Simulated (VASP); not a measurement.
# I (P6/mmm) in VASP: relaxation of cell and atoms with PBE

Aim: the relaxation of cell and atoms of I with PBE.

All numbers are computed with VASP 6.6.1; they aren't measurements. Logs are shortened: lines on timing, memory, paths and dates and some standing lists are left out, and cuts for length are marked.

### Step 1. The cell of the first run

Symmetry: P6/mmm, No. 191, hexagonal system. The conventional cell has a = 2.691 Å, b = 2.691 Å, c = 2.531 Å, α = 90.00°, β = 90.00°, γ = 120.00°. I (site symmetry 6/mmm) has 8 I at 2.53 to 2.69 Å within 3.3 Å.

### Step 2. Relaxation of cell and atoms, PBE, target pressure 170 GPa, at which the enthalpy is minimised

INCAR reads:

```
PREC = Accurate ; ENCUT = 500
EDIFF = 1E-7 ; ISMEAR = -1
SIGMA = 0.1 ; LREAL = F
LASPH = T ; NELM = 120
ALGO = Normal ; ISIF = 3
LWAVE = F ; LCHARG = F
GGA = PE ; IBRION = 2
NSW = 32 ; EDIFFG = -0.005
PSTRESS = 1700.0 ; GGA_COMPAT = F
NELMIN = 4
```

KPOINTS reads:

```
Automatic mesh
0
Gamma
  17 17 15
```

POSCAR reads:

```
I
1.0
    2.6913404860      0.0000000000      0.0000000000
   -1.3456702430      2.3307692311      0.0000000000
    0.0000000000      0.0000000000      2.5306707753
I
1
Direct
    0.0000000000      0.0000000000      0.0000000000
```

Potentials or basis: VASP PAW PBE potentials, release 64 (I).

Launch:

```sh
$ cat potpaw_PBE.64/I/POTCAR > POTCAR
$ mpirun -np 1 vasp_std > vasp.out
```

OUTCAR:

```text
PREC = Accurate
   ENCUT = 500
   EDIFF = 1E-7
   ISMEAR = -1
   LREAL = F
   LASPH = T
   NELM = 120
   ISIF = 3
   GGA = PE
   IBRION = 2
   NSW = 32
   EDIFFG = -0.005
   PSTRESS = 1700.0
   NELMIN = 4

 ion  position               nearest neighbor table
   1  0.000  0.000  0.000-

  LATTYP: Found a hexagonal cell.
 ALAT       =     2.6913404860
 C/A-ratio  =     0.9403012322

  Lattice vectors:

 A1 = (   2.6913404860,   0.0000000000,   0.0000000000)
 A2 = (  -1.3456702430,   2.3307692311,   0.0000000000)
 A3 = (   0.0000000000,   0.0000000000,   2.5306707753)

Analysis of symmetry for initial positions (statically):
=====================================================================
 Subroutine PRICEL returns:
 Original cell was already a primitive cell.

 Routine SETGRP: Setting up the symmetry group for a
 hexagonal supercell.

 Subroutine GETGRP returns: Found 24 space group operations
 (whereof 24 operations were pure point group operations)
 out of a pool of 24 trial point group operations.

The static configuration has the point symmetry D_6h.

Analysis of symmetry for dynamics (positions and initial velocities):
=====================================================================
 Subroutine PRICEL returns:
 Original cell was already a primitive cell.

 Routine SETGRP: Setting up the symmetry group for a
 hexagonal supercell.

 Subroutine GETGRP returns: Found 24 space group operations
 (whereof 24 operations were pure point group operations)
 out of a pool of 24 trial point group operations.

The dynamic configuration has the point symmetry D_6h.

 Subroutine INISYM returns: Found 24 space group operations
 (whereof 24 operations are pure point group operations),
 and found     1 'primitive' translations

----------------------------------------------------------------------------------------

                                     Primitive cell

  volume of cell :      15.8746

  direct lattice vectors                    reciprocal lattice vectors
     2.691340486  0.000000000  0.000000000     0.371562054  0.214521452  0.000000000
    -1.345670243  2.330769231  0.000000000     0.000000000  0.429042904  0.000000000
     0.000000000  0.000000000  2.530670775     0.000000000  0.000000000  0.395152151

  length of vectors
     2.691340486  2.691340486  2.530670775     0.429042904  0.429042904  0.395152151

  position of ions in fractional coordinates (direct lattice)
     0.000000000  0.000000000  0.000000000
[... 88 lines left out ...]
   NUPDOWN=      -1.0000    fix difference up-down
   EMIN   =  10.00;   EMAX   =-10.00  energy-range for DOS
   EFERMI =   0.00;   METHOD = LEGACY
   ISMEAR =    -1;   SIGMA  =   0.10  broadening in eV -4-tet -1-fermi 0-gaus
   EFERMI_NEDOS =   21; number of points for ismear=-14 and -15
   IALGO  =     38    algorithm
   IMIX   =      4    mixing-type and parameters
     AMIX     =   0.40;   BMIX     =  1.00
     AMIX_MAG =   1.60;   BMIX_MAG =  1.00
  volume/ion in A,a.u.               =      15.87       107.13
  Fermi-wavevector in a.u.,A,eV,Ry     =   1.246062  2.354716 21.125365  1.552671
  Thomas-Fermi vector in A             =   2.380256
   LORBIT       =      0    0 simple, 1 ext, 2 COOP (PROOUT), +10 PAW based schemes
   GGA     = PE    functional components
   LHFCALC =     F    Hartree Fock is set to
   AEXX    =    0.0000 exact exchange contribution
   IVDW    =     0    specifies the selected vdW correction
   LEPSILON=     F    determine dielectric tensor
   LRPA    =     F    only Hartree local field effects (RPA)
 conjugate gradient relaxation of ions
 non-spin polarized calculation
  energy-cutoff  :      500.00
  volume of cell :       15.87
 maximum number of plane-waves:       423
 NGX is ok and might be reduce to    20

--------------------------------------- Ionic step        1  -------------------------------------------

 number of electron       6.9999999 magnetization

 Free energy of the ion-electron system (eV)
  ---------------------------------------------------
  ext. energy  EPLUGINS =         0.00000000
  ---------------------------------------------------
  free energy    TOTEN  =         4.34781320 eV

  energy without entropy =        4.36514328  energy(sigma->0) =        4.35647824

------------------------ aborting loop because EDIFF is reached ----------------------------------------

  FORCE on cell =-STRESS in cart. coord.  units (eV):
  Direction    XX          YY          ZZ          XY          YZ          ZX
  --------------------------------------------------------------------------------------
  -------------------------------------------------------------------------------------
  Total       16.8445807     16.8445807     16.8530072      0.0000000      0.0000000      0.0000000
  in kB     1700.0716194   1700.0716193   1700.9220814      0.0000000      0.0000000      0.0000000
  external PRESSURE =       0.3551067 kB  Pullay stress =    1700.0000000 kB
[... 61 lines left out ...]
--------------------------------------- Ionic step        3  -------------------------------------------

 number of electron       6.9999999 magnetization

 Free energy of the ion-electron system (eV)
  ---------------------------------------------------
  ext. energy  EPLUGINS =         0.00000000
  ---------------------------------------------------
  free energy    TOTEN  =         4.34666220 eV

  energy without entropy =        4.36398989  energy(sigma->0) =        4.35532604

 E-fermi :  19.5011     XC(G=0): -12.9258

 val. band max:       19.4836446440   @ k =   0.3529   0.0588   0.4000
 cond. band min:      19.5114261844   @ k =   0.4706   0.0000   0.3333
 fundamental gap:      0.0277815404
 Fermi energy:        19.5010825611

 k-point     1 :       0.0000    0.0000    0.0000
  band No.  band energies     occupation
      1      -3.5576      2.00000
      2      19.7580      0.14229
      3      22.0639      0.00000
      4      22.0639      0.00000
      5      23.9969      0.00000
      6      27.6568      0.00000
      7      28.5517      0.00000
[... 221 lines left out ...]
 k-point    24 :       0.1765    0.1765    0.0000
  band No.  band energies     occupation
      1      -0.9152      2.00000
      2      12.3320      2.00000
      3      14.9073      2.00000
      4      22.4217      0.00000
      5      26.3734      0.00000
      6      27.9311      0.00000
      7      30.6890      0.00000

 [... further k-points ...]

------------------------ aborting loop because EDIFF is reached ----------------------------------------

  FORCE on cell =-STRESS in cart. coord.  units (eV):
  Direction    XX          YY          ZZ          XY          YZ          ZX
  --------------------------------------------------------------------------------------
  -------------------------------------------------------------------------------------
  Total       16.8427818     16.8427818     16.8476340      0.0000000     -0.0000000      0.0000000
  in kB     1699.7739131   1699.7739131   1700.2636043      0.0000000     -0.0000000      0.0000000
  external PRESSURE =      -0.0628565 kB  Pullay stress =    1700.0000000 kB
[... 20 lines left out ...]
  energy  without entropy=        4.3639898904  energy(sigma->0) =        4.35532604

  enthalpy is  TOTEN    =        21.1916842190 eV   P V=       16.8450220235

 reached required accuracy - stopping structural energy minimisation
```

CONTCAR:

```text
I
   1.00000000000000
     2.6913528487482035    0.0000000000000000    0.0000000000000000
    -1.3456764243741017    2.3307799375519207   -0.0000000000000000
     0.0000000000000000    0.0000000000000000    2.5308204405292036
  I
     1
Direct
     0.0000000000000000    0.0000000000000000    0.0000000000000000

  0.00000000E+00  0.00000000E+00  0.00000000E+00
```

Run time: 36 s. Hardware: 1 thread of Intel Xeon (Emerald Rapids), shared host; peak memory 0.14 GiB.

What came out:

* Free energy: 4.3467 eV
* Energy change on relaxing (the run minimises the enthalpy): -1.2 meV/atom
* Ionic steps: 3
* Pressure after relaxing: 170.0 GPa
* Band gap on the k mesh: zero (an odd number of electrons rules out a gap without spin polarisation)

The path:
| step | energy change (eV) | largest force (eV/Å) | pressure (GPa) | volume (Å³) |
| --- | --- | --- | --- | --- |
| 1 | 0.0000 | 0.0000 | 170.04 | 15.87 |
| 2 | -0.0086 | 0.0000 | 169.75 | 15.88 |
| 3 | -0.0012 | 0.0000 | 169.99 | 15.88 |

Final structure:
```
CELL_PARAMETERS angstrom
2.69135 0.00000 0.00000
-1.34568 2.33078 0.00000
0.00000 0.00000 2.53082
ATOMIC_POSITIONS crystal
I 0.00000 0.00000 0.00000
```

Caveat: the cell is relaxed towards a set pressure, so the run minimises the enthalpy, not the energy; spin-orbit coupling is left out, which moves the levels of the heavy elements; an odd number of electrons without spin polarisation forces a metal; a magnetic or distorted state may lie lower.

The gap in the log of VASP goes by the Fermi energy; the results here count the filled bands.